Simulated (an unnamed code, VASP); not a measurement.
# One calculation of Si5GeC6, two programs

INCAR

```
SYSTEM = Si5GeC6
PREC = Accurate
ENCUT = 600
EDIFF = 1E-6
ISMEAR = 0
SIGMA = 0.1
LREAL = .False.
LASPH = .True.
NELM = 120
ALGO = Normal
ISIF = 2
LWAVE = .False.
LCHARG = .False.
GGA = PE
NBANDS = 41
GGA_COMPAT = .False.
```

File KPOINTS:

```
regular mesh
0
Gamma
  4 4 4
  0 0 0
```

File POSCAR:

```
Si5GeC6
1.0
    2.4298229700     -7.2894689200      0.0000000000
    2.4298229700      7.2894689200      0.0000000000
    0.0000000000      0.0000000000      4.8596459500
Si Ge C
5 1 6
Direct
    0.3333333300      0.6666666700      0.0000000000
    0.6666666700      0.3333333300      0.0000000000
    0.8333333300      0.1666666700      0.5000000000
    0.0000000000      0.0000000000      0.0000000000
    0.1666666700      0.8333333300      0.5000000000
    0.5000000000      0.5000000000      0.5000000000
    0.8333333300      0.6666666700      0.7500000000
    0.0000000000      0.5000000000      0.2500000000
    0.1666666700      0.3333333300      0.7500000000
    0.3333333300      0.1666666700      0.2500000000
    0.5000000000      0.0000000000      0.7500000000
    0.6666666700      0.8333333300      0.2500000000
```

Input for the unnamed code:

```yaml
crystal:
  lattice:
    - [2.42982297, -7.28946892, 0.0]
    - [2.42982297, 7.28946892, 0.0]
    - [0.0, 0.0, 4.85964595]
  atoms:
    - { symbol: Si, position: [0.33333333, 0.66666667, 0.0] }
    - { symbol: Si, position: [0.66666667, 0.33333333, 0.0] }
    - { symbol: Si, position: [0.83333333, 0.16666667, 0.5] }
    - { symbol: Si, position: [0.0, 0.0, 0.0] }
    - { symbol: Si, position: [0.16666667, 0.83333333, 0.5] }
    - { symbol: Ge, position: [0.5, 0.5, 0.5] }
    - { symbol: C, position: [0.83333333, 0.66666667, 0.75] }
    - { symbol: C, position: [0.0, 0.5, 0.25] }
    - { symbol: C, position: [0.16666667, 0.33333333, 0.75] }
    - { symbol: C, position: [0.33333333, 0.16666667, 0.25] }
    - { symbol: C, position: [0.5, 0.0, 0.75] }
    - { symbol: C, position: [0.66666667, 0.83333333, 0.25] }
basis:
  ecutwfc: 420
kpoints:
  mp_grid: { grid: [4, 4, 4] }
hamiltonian:
  xc: pbe
scf:
  occupations: { method: gaussian, width: 0.1 }
  lower_state_search: "off"
output:
  forces: true
  stress: true
  eigenvalues: true
```

Alike in both runs: task single point; functional PBE; k mesh 4 × 4 × 4; occupations gaussian, width 0.1 eV; no spin polarisation.

```csv
,VASP,unnamed code
version,VASP 6.6.1,unnamed code
potentials or method,"VASP PAW PBE potentials, release 64 (Si, Ge_d, C)","scalar-relativistic, plane waves, PAW"
plane-wave cutoff (eV),600,420
valence electrons in the cell,58,58
```

```csv
,VASP,unnamed code,unnamed code less VASP
gap on the k mesh at the Fermi level (eV),1.59,1.59,0.000
least direct gap on the mesh (eV),1.59,1.59,0.000
rms of the force components (eV/Å),0.309,0.310,+0.0009
```

Atom by atom the forces differ by 0.001 eV/Å (rms over components). The functional is the same, so the differences come from potentials, cutoffs and numerics.

Cost of the runs:

|  | unnamed code | VASP |
| --- | --- | --- |
| wall time | 7.3 s | not given |
| run on | 4 threads | 1 core |
| processor | Intel Xeon at 2.5 GHz (Skylake/Cascade Lake) | virtual AMD Turin |
| launch command | `dft run input.yaml --threads 4 --pin off --max-ram 8192MiB --backend cpu --events-out ev --progress --plain --runs-dir out` | `mpirun -np 1 vasp_std > vasp.out` |

Each run was timed once on a host shared with other jobs, which can slow it. A time includes anything else that the run computed. The unnamed code was a development build. These times show the scale of the cost.
